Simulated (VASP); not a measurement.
**Si5Br: relaxation of the atoms with PBE+D3(BJ)**

The system is Si5Br, a slab with vacuum.

```
Si Br
1.0
     7.66658    0.00000    0.00000
     0.00000    3.83329    0.00000
     0.00000    0.00000   30.38246
Si Br
20 4
Cartesian
  -0.7200 0.0000 9.0925
  4.5533 3.8333 9.0925
  3.8333 1.9166 10.4478
  0.0000 1.9166 10.4478
  1.9166 1.9166 11.8030
  5.7499 1.9166 11.8030
  5.7499 3.8333 13.1583
  1.9166 0.0000 13.1583
  3.8333 0.0000 14.5136
  0.0000 0.0000 14.5136
  0.0000 1.9166 15.8689
  3.8333 1.9166 15.8689
  5.7499 1.9166 17.2241
  1.9166 1.9166 17.2241
  1.9166 0.0000 18.5794
  5.7499 0.0000 18.5794
  0.0000 0.0000 19.9347
  3.8333 0.0000 19.9347
  3.1133 1.9166 21.2900
  0.7200 1.9166 21.2900
  3.9458 1.9166 23.3825
  -0.1125 1.9166 23.3825
  0.1125 0.0000 7.0000
  3.7208 3.8333 7.0000
```

```yaml
Program: VASP 6.6.1
Task: relaxation of the atoms
Functional: PBE
Dispersion: D3(BJ)
Potentials_or_basis: VASP PAW PBE potentials, release 64 (Si, Br)
Cutoff: 520 eV
k_mesh: 3 × 5 × 1
Occupations: gaussian, width 0.03 eV
Spin: no spin polarisation
Dipole_correction: yes
Further_INCAR_settings: LREAL = Auto; ALGO = Normal; EDIFF = 1e-07; IBRION = 2; EDIFFG = -0.08; NSW = 80
```

```yaml
Energy_gained_by_relaxing: 26.8 meV/atom
Ionic_steps: 10
Largest_force_after_relaxing: 0.078 eV/Å
Band_gap_on_the_k_mesh: 0.90 eV (least direct gap 0.93 eV)
Dispersion_energy_per_atom: -0.265 eV
```

Forces on the atoms (eV/Å):
```
Si  -0.004  0.000  0.047
Si   0.004  0.000  0.047
Si  -0.005  0.000  0.053
Si   0.005  0.000  0.053
Si   0.000  0.000  0.007
Si   0.000  0.000  0.058
Si   0.000  0.000  0.078
Si   0.000  0.000  0.069
Si   0.017  0.000  0.051
Si  -0.017  0.000  0.051
Si   0.017  0.000 -0.051
Si  -0.017  0.000 -0.051
Si   0.000  0.000 -0.069
Si   0.000  0.000 -0.078
Si   0.000  0.000 -0.058
Si   0.000  0.000 -0.007
Si  -0.005  0.000 -0.053
Si   0.005  0.000 -0.053
Si  -0.004  0.000 -0.047
Si   0.004  0.000 -0.047
Br  -0.035  0.000  0.010
Br   0.035  0.000  0.010
Br  -0.035  0.000 -0.010
Br   0.035  0.000 -0.010
```

The path:
| step | energy change (eV) | largest force (eV/Å) | pressure (GPa) |
| --- | --- | --- | --- |
| 1 | 0.0000 | 1.4770 | -0.94 |
| 2 | -0.4409 | 0.6888 | -0.84 |
| 3 | -0.4483 | 0.7187 | -0.80 |
| 4 | -0.5272 | 0.3377 | -0.68 |
| 5 | -0.5669 | 0.4996 | -0.50 |
| 6 | -0.6183 | 0.2132 | -0.48 |
| 7 | -0.6214 | 0.1650 | -0.47 |
| 8 | -0.6361 | 0.1051 | -0.37 |
| 9 | -0.6363 | 0.1154 | -0.36 |
| 10 | -0.6430 | 0.0783 | -0.35 |

Final structure:
```
CELL_PARAMETERS angstrom
7.66658 0.00000 0.00000
0.00000 3.83329 0.00000
0.00000 0.00000 30.38246
ATOMIC_POSITIONS crystal
Si 0.90779 0.00000 0.30221
Si 0.59221 0.00000 0.30221
Si 0.51079 0.50000 0.34203
Si 0.98921 0.50000 0.34203
Si 0.25000 0.50000 0.38397
Si 0.75000 0.50000 0.39043
Si 0.75000 0.00000 0.43407
Si 0.25000 0.00000 0.43024
Si 0.49828 0.00000 0.47733
Si 0.00172 0.00000 0.47733
Si 0.99828 0.50000 0.52267
Si 0.50172 0.50000 0.52267
Si 0.75000 0.50000 0.56976
Si 0.25000 0.50000 0.56593
Si 0.25000 0.00000 0.60957
Si 0.75000 0.00000 0.61603
Si 0.01079 0.00000 0.65797
Si 0.48921 0.00000 0.65797
Si 0.40779 0.50000 0.69779
Si 0.09221 0.50000 0.69779
Br 0.50442 0.50000 0.76704
Br 0.99558 0.50000 0.76704
Br 0.00442 0.00000 0.23296
Br 0.49558 0.00000 0.23296
```

Levels at points of the mesh, in eV from the valence-band top:
| k point | band 52 | band 53 | band 54 | band 55 | band 56 | band 57 |
| --- | --- | --- | --- | --- | --- | --- |
| (0.00, 0.00, 0.00) | -0.30 | -0.29 | -0.03 | 0.90 | 0.93 | 1.25 |

It took 12 min on 1 × NVIDIA H100 80GB with 1 thread of AMD EPYC 7R13 Processor (Zen 3), on a shared host, peak memory 1.7 GiB.

Caveat: the relaxation stopped at a loose force limit of 0.08 eV/Å, so its end isn't a converged minimum.
